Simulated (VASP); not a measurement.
# ZrRh3 (P1) in VASP: single point with LDA

Aim: the single point of ZrRh3 with LDA.

Program: VASP 6.6.1. These are calculated values, not measurements. Logs are shortened: lines on timing, memory, paths and dates and some standing lists are left out, and cuts for length are marked.

## (1) The cell of the first run

The typed cell holds 4 atoms: a = 3.893 Å, b = 3.914 Å, c = 3.977 Å, α = 90.81°, β = 90.36°, γ = 91.10°.

## (2) Single point, LDA

INCAR reads:

```
SYSTEM = ZrRh3
PREC = Accurate
ENCUT = 520
EDIFF = 1E-6
ISMEAR = -1
SIGMA = 0.1
LREAL = .False.
LASPH = .True.
NELM = 80
ALGO = Normal
ISIF = 2
LWAVE = .False.
LCHARG = .False.
NBANDS = 36
```

KPOINTS reads:

```
regular mesh
0
Gamma
  4 4 4
  0 0 0
```

POSCAR reads:

```
ZrRh3
1.0
    3.8925320000      0.0000000000      0.0000000000
   -0.0753349836      3.9134259532      0.0000000000
   -0.0248368755     -0.0568343477      3.9763142883
Zr Rh
1 3
Direct
    0.0012600000      0.9802800000      0.0093800000
    0.9919500000      0.5168900000      0.5301100000
    0.4949100000      0.9984500000      0.5281900000
    0.4792300000      0.5055600000      0.0073600000
```

Potentials or basis: VASP PAW LDA potentials, release 64 (Zr_sv, Rh_pv).

Run with:

```sh
$ cat potpaw_LDA.64/Zr_sv/POTCAR potpaw_LDA.64/Rh_pv/POTCAR > POTCAR
$ mpirun -np 1 vasp_std > vasp.out
```

OUTCAR:

```text
SYSTEM = ZrRh3
   PREC = Accurate
   ENCUT = 520
   EDIFF = 1E-6
   ISMEAR = -1
   LREAL = .False.
   LASPH = .True.
   NELM = 80
   ISIF = 2

 ion  position               nearest neighbor table
   1  0.001  0.980  0.009-   2 2.61   4 2.65   3 2.72   4 2.73   3 2.74   4 2.75   2 2.77   3 2.81
                             2 2.86   3 2.86   4 2.92   2 2.93
   2  0.992  0.517  0.530-   1 2.61   4 2.68   3 2.69   3 2.73   4 2.76   1 2.77   3 2.78   4 2.82
                             3 2.85   1 2.86   4 2.87   1 2.93
   3  0.495  0.998  0.528-   2 2.69   1 2.72   2 2.73   4 2.73   4 2.73   1 2.74   2 2.78   1 2.81
                             4 2.81   2 2.85   1 2.86   4 2.89
   4  0.479  0.506  0.007-   1 2.65   2 2.68   1 2.73   3 2.73   3 2.73   1 2.75   2 2.76   3 2.81
                             2 2.82   2 2.87   3 2.89   1 2.92

  LATTYP: Found a triclinic cell.
 ALAT       =     3.8925320000
 B/A-ratio  =     1.4340593351
 C/A-ratio  =     1.0055539685
 COS(alpha) =     0.0033272469
 COS(beta)  =     0.0192468261
 COS(gamma) =     0.7017705775

  Lattice vectors:

 A1 = (  -3.8925320000,   0.0000000000,   0.0000000000)
 A2 = (  -3.9173688755,  -0.0568343477,   3.9763142883)
 A3 = (  -0.0753349836,   3.9134259532,   0.0000000000)

Analysis of symmetry for initial positions (statically):
=====================================================================
 Subroutine PRICEL returns:
 Original cell was already a primitive cell.

 Routine SETGRP: Setting up the symmetry group for a
 triclinic supercell.

 Subroutine GETGRP returns: Found  1 space group operations
 (whereof  1 operations were pure point group operations)
 out of a pool of  2 trial point group operations.

The static configuration has the point symmetry C_1 .

Analysis of symmetry for dynamics (positions and initial velocities):
=====================================================================
 Subroutine PRICEL returns:
 Original cell was already a primitive cell.

 Routine SETGRP: Setting up the symmetry group for a
 triclinic supercell.

 Subroutine GETGRP returns: Found  1 space group operations
 (whereof  1 operations were pure point group operations)
 out of a pool of  2 trial point group operations.

The dynamic configuration has the point symmetry C_1 .

 Subroutine INISYM returns: Found  1 space group operations
 (whereof  1 operations are pure point group operations),
 and found     1 'primitive' translations

----------------------------------------------------------------------------------------

                                     Primitive cell

  volume of cell :      60.5717

  direct lattice vectors                    reciprocal lattice vectors
     3.892532000  0.000000000  0.000000000     0.256902191  0.004945468  0.001675351
    -0.075334984  3.913425953  0.000000000     0.000000000  0.255530579  0.003652356
    -0.024836876 -0.056834348  3.976314288     0.000000000  0.000000000  0.251489175

  length of vectors
     3.892532000  3.914151000  3.976798000     0.256955250  0.255556680  0.251489175

  position of ions in fractional coordinates (direct lattice)
     0.001260000  0.980280000  0.009380000
     0.991950000  0.516890000  0.530110000
     0.494910000  0.998450000  0.528190000
     0.479230000  0.505560000  0.007360000

  ion indices of the primitive-cell ions
   primitive index   ion index
                 1           1
                 2           2
                 3           3
                 4           4

----------------------------------------------------------------------------------------

 KPOINTS: regular mesh

Automatic generation of k-mesh.
 Grid dimensions read from file:
 generate k-points for:    4    4    4

 Generating k-lattice:

  Cartesian coordinates                     Fractional coordinates (reciprocal lattice)
     0.064225548  0.001236367  0.000418838     0.250000000  0.000000000  0.000000000
     0.000000000  0.063882645  0.000913089     0.000000000  0.250000000 -0.000000000
     0.000000000  0.000000000  0.062872294     0.000000000  0.000000000  0.250000000

  Length of vectors
     0.064238812  0.063889170  0.062872294

  Shift w.r.t. Gamma in fractional coordinates (k-lattice)
     0.000000000  0.000000000  0.000000000

 Subroutine IBZKPT returns following result:
 ===========================================

 Found     36 irreducible k-points:

 Following reciprocal coordinates:
            Coordinates               Weight
  0.000000  0.000000  0.000000      1.000000
  0.250000  0.000000  0.000000      2.000000
  0.500000  0.000000  0.000000      1.000000
  0.000000  0.250000  0.000000      2.000000
  0.250000  0.250000  0.000000      2.000000
  0.500000  0.250000  0.000000      2.000000
[... 16 lines left out ...]
  0.000000 -0.250000  0.250000      2.000000
  0.250000 -0.250000  0.250000      2.000000
 [... further k-points ...]
   k-points           NKPTS =     36   k-points in BZ     NKDIM =     36   number of bands    NBANDS=     36
   number of dos      NEDOS =    301   number of ions     NIONS =      4
   total plane-waves  NPLWV =  27000
   dimension x,y,z NGX =    30 NGY =   30 NGZ =   30
   dimension x,y,z NGXF=    60 NGYF=   60 NGZF=   60
   ions per type =               1   3
   NGX,Y,Z   is equivalent  to a cutoff of  12.81, 12.74, 12.54 a.u.
   NGXF,Y,Z  is equivalent  to a cutoff of  25.63, 25.48, 25.08 a.u.
 SYSTEM =  ZrRh3
   PREC   = accura    normal or accurate (medium, high low for compatibility)
   ISTART =      0    job   : 0-new  1-cont  2-samecut
   ICHARG =      2    charge: 1-file 2-atom 10-const
   ISPIN  =      1    spin polarized calculation?
   LNONCOLLINEAR =      F non collinear calculations
   LSORBIT =      F    spin-orbit coupling
   LASPH  =      T    aspherical Exc in radial PAW
   ENCUT  =  520.0 eV  38.22 Ry    6.18 a.u.   7.24  7.28  7.39*2*pi/ulx,y,z
   NELM   =     80;   NELMIN=  2; NELMDL= -5     # of ELM steps
   EDIFF  = 0.1E-05   stopping-criterion for ELM
   LREAL  =      F    real-space projection
   EDIFFG = 0.1E-04   stopping-criterion for IOM
   NSW    =      0    number of steps for IOM
   IBRION =     -1    ionic relax: 0-MD 1-quasi-New 2-CG
   NFREE  =      0    steps in history (QN), initial steepest desc. (CG)
   ISIF   =      2    stress and relaxation
   ISYM   =      2    0-nonsym 1-usesym 2-fastsym
   POTIM  = 0.5000    time-step for ionic-motion
   TEBEG  =    0.0;   TEEND  =   0.0 temperature during run
   PSTRESS=    0.0 pullay stress
   NELECT =      57.0000    total number of electrons
   NUPDOWN=      -1.0000    fix difference up-down
   EMIN   =  10.00;   EMAX   =-10.00  energy-range for DOS
   EFERMI =   0.00;   METHOD = LEGACY
   ISMEAR =    -1;   SIGMA  =   0.10  broadening in eV -4-tet -1-fermi 0-gaus
   EFERMI_NEDOS =   21; number of points for ismear=-14 and -15
   IALGO  =     38    algorithm
   IMIX   =      4    mixing-type and parameters
     AMIX     =   0.40;   BMIX     =  1.00
     AMIX_MAG =   1.60;   BMIX_MAG =  1.00
  volume/ion in A,a.u.               =      15.14       102.19
  Fermi-wavevector in a.u.,A,eV,Ry     =   1.604266  3.031624 35.016908  2.573670
  Thomas-Fermi vector in A             =   2.700798
   LORBIT       =      0    0 simple, 1 ext, 2 COOP (PROOUT), +10 PAW based schemes
   GGA     = CA    functional components
   LHFCALC =     F    Hartree Fock is set to
   AEXX    =    0.0000 exact exchange contribution
   IVDW    =     0    specifies the selected vdW correction
   LEPSILON=     F    determine dielectric tensor
   LRPA    =     F    only Hartree local field effects (RPA)
 non-spin polarized calculation
  energy-cutoff  :      520.00
  volume of cell :       60.57
 maximum number of plane-waves:      1643
 NGX is ok and might be reduce to    30
   NGX = 15   NGY = 15   NGZ = 15

 number of electron      57.0000002 magnetization

 Free energy of the ion-electron system (eV)
  ---------------------------------------------------
  ext. energy  EPLUGINS =         0.00000000
  ---------------------------------------------------
  free energy    TOTEN  =       -38.04022184 eV

  energy without entropy =      -37.91705746  energy(sigma->0) =      -37.97863965

 E-fermi :  11.0712     XC(G=0): -13.6473

 val. band max:       11.0532267892   @ k =   0.5000   0.0000   0.2500
 cond. band min:      11.1057737266   @ k =   0.0000   0.0000   0.5000
 fundamental gap:      0.0525469373
 Fermi energy:        11.0712397469

 k-point     1 :       0.0000    0.0000    0.0000
  band No.  band energies     occupation
      1     -37.0174      2.00000
      2     -35.0539      2.00000
      3     -35.0301      2.00000
      4     -35.0231      2.00000
      5     -34.8282      2.00000
      6     -34.8214      2.00000
[... 28 lines left out ...]
     35      16.2551      0.00000
     36      16.3463      0.00000

 k-point     2 :       0.2500    0.0000    0.0000
  band No.  band energies     occupation
      1     -37.0300      2.00000
      2     -35.0119      2.00000
      3     -35.0010      2.00000
      4     -34.9730      2.00000
      5     -34.8434      2.00000
      6     -34.8345      2.00000
[... 28 lines left out ...]
     35      16.1768      0.00000
     36      18.2524      0.00000

 k-point     3 :       0.5000    0.0000    0.0000
  band No.  band energies     occupation
      1     -37.0424      2.00000
      2     -34.9647      2.00000
      3     -34.9580      2.00000
      4     -34.8913      2.00000
      5     -34.8627      2.00000
      6     -34.8318      2.00000
[... 28 lines left out ...]
     35      16.1200      0.00000
     36      20.6439      0.00000
[... 742 lines left out ...]
 k-point    23 :       0.0000   -0.2500    0.2500
  band No.  band energies     occupation
      1     -37.0350      2.00000
      2     -35.0033      2.00000
      3     -34.9844      2.00000
      4     -34.9412      2.00000
      5     -34.8773      2.00000
      6     -34.8344      2.00000
[... 28 lines left out ...]
     35      15.6297      0.00000
     36      17.4889      0.00000

 k-point    24 :       0.2500   -0.2500    0.2500
  band No.  band energies     occupation
      1     -37.0326      2.00000
      2     -35.0486      2.00000
      3     -34.9672      2.00000
      4     -34.9532      2.00000
      5     -34.8791      2.00000
      6     -34.8136      2.00000
[... 28 lines left out ...]
     35      17.3153      0.00000
     36      17.4268      0.00000

 [... further k-points ...]

------------------------ aborting loop because EDIFF is reached ----------------------------------------

  FORCE on cell =-STRESS in cart. coord.  units (eV):
  Direction    XX          YY          ZZ          XY          YZ          ZX
  --------------------------------------------------------------------------------------
  -------------------------------------------------------------------------------------
  Total       -1.8137524     -2.0472297     -3.0827472      0.8853811      0.9838605      0.5195986
  in kB      -47.9753960    -54.1510829    -81.5414580     23.4191319     26.0240031     13.7438550
  external PRESSURE =     -61.2226456 kB  Pullay stress =       0.0000000 kB

 VOLUME and BASIS-vectors are now :
 -----------------------------------------------------------------------------
  energy-cutoff  :      520.00
  volume of cell :       60.57
      direct lattice vectors                 reciprocal lattice vectors
     3.892532000  0.000000000  0.000000000     0.256902191  0.004945468  0.001675351
    -0.075334984  3.913425953  0.000000000     0.000000000  0.255530579  0.003652356
    -0.024836876 -0.056834348  3.976314288     0.000000000  0.000000000  0.251489175

 POSITION                                       TOTAL-FORCE (eV/Angst)
 -----------------------------------------------------------------------------------
     -0.06918      3.83572      0.03730        -0.406579      0.933598      0.677727
      3.80909      1.99268      2.10788        -0.243968     -0.915032     -0.781636
      1.83812      3.87734      2.10025         0.020176      0.336938     -0.548134
      1.82715      1.97805      0.02927         0.630370     -0.355504      0.652043
 -----------------------------------------------------------------------------------
    total drift:                                0.000178      0.000016     -0.000397

  FREE ENERGIE OF THE ION-ELECTRON SYSTEM (eV)
  ---------------------------------------------------
  free  energy   TOTEN  =       -38.0402218441 eV

  energy  without entropy=      -37.9170574595  energy(sigma->0) =      -37.97863965
```

Run time: 67 s. Hardware: 1 thread of Intel Xeon Platinum 8259CL at 2.50GHz (Skylake/Cascade Lake), shared host; peak memory 0.19 GiB.

What came out:

```yaml
Free_energy: -38.0402 eV
Pressure: -6.1 GPa
Largest_force: 1.228 eV/Å
Band_gap_on_the_k_mesh: zero (an odd number of electrons rules out a gap without spin polarisation)
```

Forces on the atoms (eV/Å):
```
Zr  -0.407  0.934  0.678
Rh  -0.244 -0.915 -0.782
Rh   0.020  0.337 -0.548
Rh   0.630 -0.356  0.652
```

Stress tensor (GPa, compression positive):
```
-4.80  2.34  1.37
 2.34 -5.42  2.60
 1.37  2.60 -8.15
```

Caveat: the k points lie up to 0.40 Å⁻¹ apart, too coarse for converged energies and pressures of a metal; forces of over 1 eV/Å act on the atoms, so gaps and moduli don't describe the material at rest.

The gap in the log of VASP goes by the Fermi energy; the results here count the filled bands.